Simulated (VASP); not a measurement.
# K (a cell with a defect) in VASP: single point with PBEsol

Aim: the single point of K (a cell with a defect) with PBEsol.

Program: VASP 6.6.1. These are calculated values, not measurements. Logs are shortened: lines on timing, memory, paths and dates and some standing lists are left out, and cuts for length are marked.

## (1) The cell of the first run

The cell holds a defect, 23 atoms: a = 12.826 Å, b = 12.826 Å, c = 12.826 Å, α = 80.41°, β = 70.53°, γ = 60.00°.

## (2) Single point, PBEsol

File INCAR:

```
SYSTEM = K
PREC = Accurate ; ENCUT = 400
EDIFF = 1E-6 ; ISMEAR = 0
SIGMA = 0.1 ; LREAL = .False.
LASPH = .True. ; NELM = 120
ALGO = Normal ; ISIF = 2
LWAVE = .False. ; LCHARG = .False.
GGA = PS ; NBANDS = 120
GGA_COMPAT = .False.
```

File KPOINTS:

```
regular mesh
0
Gamma
  2 2 2
  0 0 0
```

File POSCAR:

```
K
1.0
   -5.2360000000      5.2360000000    -10.4720000000
    5.2360000000     10.4720000000     -5.2360000000
    5.2360000000     -5.2360000000    -10.4720000000
K
23
Direct
    0.7103896263      0.3037122485      0.8675769194
    0.4998532595     -0.0000000637      0.8329579832
    0.8647720429      0.0000003183      0.4061978132
    0.8333852814      0.3490382608      0.4977647059
    0.8055582506      0.6651575630      0.6263187548
    0.4865431627      0.0000000000      0.4926296791
    0.4707159091      0.3348424370      0.6263186593
    0.4147058824      0.6873743316      0.7563563789
    0.0979688375      0.0000002546      0.6245361917
    0.1020803731      0.3126253501      0.7563559015
    0.0141014770      0.6962884517      0.8675765852
    0.9483649892      0.3434872676      0.1307871944
    0.9136433028      0.6757682073      0.2502987013
    0.6399910237     -0.0000001910      0.1132299465
    0.5894118761      0.3242315381      0.2502987490
    0.5381505125      0.6691518971      0.3741649637
    0.2582212567      0.0000001910      0.2278322193
    0.2073025688      0.3308479756      0.3741648682
    0.1824237331      0.6509615483      0.4977648969
    0.6624345556      0.6483789789      0.0006178380
    0.3108137414      0.3516208938      0.0006181723
    0.2918525115      0.6565126050      0.1307866215
    0.0323157945      0.0000000000      0.0031796218
```

Potentials or basis: VASP PAW PBE potentials, release 64 (K_sv).

Run with:

```bash
$ cat potpaw_PBE.64/K_sv/POTCAR > POTCAR
$ mpirun -np 1 vasp_std > vasp.out
```

OUTCAR:

```text
SYSTEM = K
   PREC = Accurate
   ENCUT = 400
   EDIFF = 1E-6
   ISMEAR = 0
   LREAL = .False.
   LASPH = .True.
   NELM = 120
   ISIF = 2
   GGA = PS

 ion  position               nearest neighbor table
   1  0.710  0.304  0.868-
   2  0.500  1.000  0.833-
   3  0.865  0.000  0.406-
   4  0.833  0.349  0.498-
   5  0.806  0.665  0.626-
   6  0.487  0.000  0.493-
[... 15 lines left out ...]
  22  0.292  0.657  0.131-
  23  0.032  0.000  0.003-

  LATTYP: Found a base centered monoclinic cell.
 ALAT       =    12.8255282932
 B/A-ratio  =     1.7320508076
 C/A-ratio  =     1.0000000000
 COS(beta)  =    -0.3333333333

  Lattice vectors:

 A1 = (  10.4720000000,   5.2360000000,   5.2360000000)
 A2 = (  -5.2360000000, -10.4720000000,   5.2360000000)
 A3 = (   5.2360000000,  -5.2360000000, -10.4720000000)

Analysis of symmetry for initial positions (statically):
=====================================================================
 Subroutine PRICEL returns:
 Original cell was already a primitive cell.

 Routine SETGRP: Setting up the symmetry group for a
 base centered monoclinic supercell.

 Subroutine GETGRP returns: Found  2 space group operations
 (whereof  2 operations were pure point group operations)
 out of a pool of  4 trial point group operations.

The static configuration has the point symmetry C_1h.

Analysis of symmetry for dynamics (positions and initial velocities):
=====================================================================
 Subroutine PRICEL returns:
 Original cell was already a primitive cell.

 Routine SETGRP: Setting up the symmetry group for a
 base centered monoclinic supercell.

 Subroutine GETGRP returns: Found  2 space group operations
 (whereof  2 operations were pure point group operations)
 out of a pool of  4 trial point group operations.

The dynamic configuration has the point symmetry C_1h.

 Subroutine INISYM returns: Found  2 space group operations
 (whereof  2 operations are pure point group operations),
 and found     1 'primitive' translations

----------------------------------------------------------------------------------------

[... 115 lines left out ...]
   EDIFF  = 0.1E-05   stopping-criterion for ELM
   LREAL  =      F    real-space projection
   EDIFFG = 0.1E-04   stopping-criterion for IOM
   NSW    =      0    number of steps for IOM
   IBRION =     -1    ionic relax: 0-MD 1-quasi-New 2-CG
   NFREE  =      0    steps in history (QN), initial steepest desc. (CG)
   ISIF   =      2    stress and relaxation
   ISYM   =      2    0-nonsym 1-usesym 2-fastsym
   POTIM  = 0.5000    time-step for ionic-motion
   TEBEG  =    0.0;   TEEND  =   0.0 temperature during run
   PSTRESS=    0.0 pullay stress
   NELECT =     207.0000    total number of electrons
   NUPDOWN=      -1.0000    fix difference up-down
   EMIN   =  10.00;   EMAX   =-10.00  energy-range for DOS
   EFERMI =   0.00;   METHOD = LEGACY
   ISMEAR =     0;   SIGMA  =   0.10  broadening in eV -4-tet -1-fermi 0-gaus
   EFERMI_NEDOS =   21; number of points for ismear=-14 and -15
   IALGO  =     38    algorithm
   IMIX   =      4    mixing-type and parameters
     AMIX     =   0.40;   BMIX     =  1.00
     AMIX_MAG =   1.60;   BMIX_MAG =  1.00
  volume/ion in A,a.u.               =      74.89       505.42
  Fermi-wavevector in a.u.,A,eV,Ry     =   0.807864  1.526641  8.879763  0.652644
  Thomas-Fermi vector in A             =   1.916563
   LORBIT       =      0    0 simple, 1 ext, 2 COOP (PROOUT), +10 PAW based schemes
   GGA     = PS    functional components
   LHFCALC =     F    Hartree Fock is set to
   AEXX    =    0.0000 exact exchange contribution
   IVDW    =     0    specifies the selected vdW correction
   LEPSILON=     F    determine dielectric tensor
   LRPA    =     F    only Hartree local field effects (RPA)
 non-spin polarized calculation
 Gauss-broadening in eV      SIGMA  =   0.10
  energy-cutoff  :      400.00
  volume of cell :     1722.58
 maximum number of plane-waves:     31300
 NGX is ok and might be reduce to    84

 number of electron     207.0000011 magnetization

 Free energy of the ion-electron system (eV)
  ---------------------------------------------------
  ext. energy  EPLUGINS =         0.00000000
  ---------------------------------------------------
  free energy    TOTEN  =       -25.60508739 eV

  energy without entropy =      -25.44305014  energy(sigma->0) =      -25.52406877

 E-fermi :  -0.0947     XC(G=0):  -5.6451

 val. band max:       -0.0983055220   @ k =   0.0000   0.5000   0.5000
 cond. band min:      -0.0945424630   @ k =   0.0000   0.5000   0.5000
 fundamental gap:      0.0037630590
 Fermi energy:        -0.0947003823

 k-point     1 :       0.0000    0.0000    0.0000
  band No.  band energies     occupation
      1     -32.2782      2.00000
      2     -32.2440      2.00000
      3     -32.2369      2.00000
      4     -32.2311      2.00000
      5     -32.2299      2.00000
      6     -32.2299      2.00000
[... 697 lines left out ...]
    114       0.5219      0.00000
    115       0.5573      0.00000
 [bands above 115 left out]

------------------------ aborting loop because EDIFF is reached ----------------------------------------

  FORCE on cell =-STRESS in cart. coord.  units (eV):
  Direction    XX          YY          ZZ          XY          YZ          ZX
  --------------------------------------------------------------------------------------
  -------------------------------------------------------------------------------------
  Total       -1.2678543     -1.2678543     -1.2396954     -0.4533510     -0.0101768      0.0101772
  in kB       -1.1792334     -1.1792334     -1.1530428     -0.4216625     -0.0094655      0.0094658
  external PRESSURE =      -1.1705032 kB  Pullay stress =       0.0000000 kB

 VOLUME and BASIS-vectors are now :
 -----------------------------------------------------------------------------
  energy-cutoff  :      400.00
  volume of cell :     1722.58
      direct lattice vectors                 reciprocal lattice vectors
    -5.236000000  5.236000000-10.472000000    -0.079577285  0.015915457 -0.047746371
     5.236000000 10.472000000 -5.236000000     0.063661828  0.063661828  0.000000000
     5.236000000 -5.236000000-10.472000000     0.047746371 -0.047746371 -0.047746371

 POSITION                                       TOTAL-FORCE (eV/Angst)
 -----------------------------------------------------------------------------------
      2.41327      2.35744    -18.11470        -0.006220     -0.002665     -0.000657
      6.98014      8.72786    -19.19320         0.020873     -0.020873      0.020352
     -2.40109      2.40110    -13.30960        -0.000602      0.000602      0.001018
      0.07026      5.41244    -15.76737        -0.002189      0.003309      0.004223
      2.54427      7.90403    -18.47738        -0.003997      0.006474     -0.000491
      0.03187     -0.03187    -10.25390        -0.000933      0.000933      0.001745
[... 15 lines left out ...]
      2.59416      7.71834     -7.86338         0.003126     -0.001768     -0.007674
     -0.15256      0.15256     -0.37171        -0.000862      0.000862     -0.000949
 -----------------------------------------------------------------------------------
    total drift:                               -0.000034     -0.000713     -0.000047

  FREE ENERGIE OF THE ION-ELECTRON SYSTEM (eV)
  ---------------------------------------------------
  free  energy   TOTEN  =       -25.6050873892 eV

  energy  without entropy=      -25.4430501419  energy(sigma->0) =      -25.52406877
```

stdout:

```text
POSCAR found type information on POSCAR K
 POSCAR found :  1 types and      23 ions
 scaLAPACK will be used
 -----------------------------------------------------------------------------
|                                                                             |
|                                                                             |
|     You have a (more or less) 'large supercell' and for larger cells it     |
|     might be more efficient to use real-space projection operators.         |
|     Therefore, try LREAL= Auto in the INCAR file.                           |
|     Mind: For very accurate calculation, you might also keep the            |
|     reciprocal projection scheme (i.e. LREAL=.FALSE.).                      |
|                                                                             |
 -----------------------------------------------------------------------------

 -----------------------------------------------------------------------------
|                                                                             |
|                                                                             |
|     You enforced a specific xc type in the INCAR file but a different       |
|     I HOPE YOU KNOW WHAT YOU ARE DOING!                                     |
|                                                                             |
 -----------------------------------------------------------------------------

 LDA part: xc-table for (Slater+PW92), standard interpolation
 POSCAR, INCAR and KPOINTS ok, starting setup
 FFT: planning ... GRIDC
 FFT: planning ... GRID_SOFT
 FFT: planning ... GRID
 WAVECAR not read
 entering main loop
```

Wall time 30 min (1 thread of Oxide Virtual Turin-like, shared host); peak memory 1.2 GiB.

Results:

```yaml
Free_energy: -25.6051 eV
Pressure: -0.1 GPa
Largest_force: 0.036 eV/Å
Band_gap_on_the_k_mesh: zero (an odd number of electrons rules out a gap without spin polarisation)
```

Forces on the atoms (eV/Å):
```
K   -0.006 -0.003 -0.001
K    0.021 -0.021  0.020
K   -0.001  0.001  0.001
K   -0.002  0.003  0.004
K   -0.004  0.006  0.000
K   -0.001  0.001  0.002
K   -0.006  0.004  0.000
K   -0.001 -0.005  0.004
K   -0.004  0.004 -0.001
K    0.005  0.001  0.004
K    0.003  0.006 -0.001
K    0.002 -0.003 -0.008
K    0.000 -0.001  0.000
K   -0.007  0.007  0.000
K    0.001  0.000  0.000
K   -0.006 -0.001 -0.002
K    0.002 -0.002 -0.012
K    0.001  0.006 -0.002
K   -0.003  0.002  0.004
K   -0.005 -0.010 -0.003
K    0.010  0.005 -0.003
K    0.003 -0.002 -0.008
K   -0.001  0.001 -0.001
```

Levels at points of the mesh, in eV from the Fermi level:
```tsv
k point	band 101	band 102	band 103	band 104	band 105	band 106
(0.00, 0.00, 0.00)	-0.72	-0.50	-0.49	-0.44	-0.38	0.06
(0.50, 0.00, 0.00)	-0.45	-0.41	-0.01	0.00	0.13	0.15
(0.00, 0.50, 0.00)	-0.76	-0.71	0.04	0.07	0.07	0.13
(0.00, 0.00, 0.50)	-0.66	-0.57	-0.25	-0.23	-0.23	-0.12
(0.50, 0.00, 0.50)	-0.05	-0.03	-0.02	-0.01	0.07	0.09
(0.00, 0.50, 0.50)	-0.02	0.00	0.00	0.03	0.13	0.15
```

Caveat: the PAW data sets were made with another functional, which shifts forces and pressure a little.
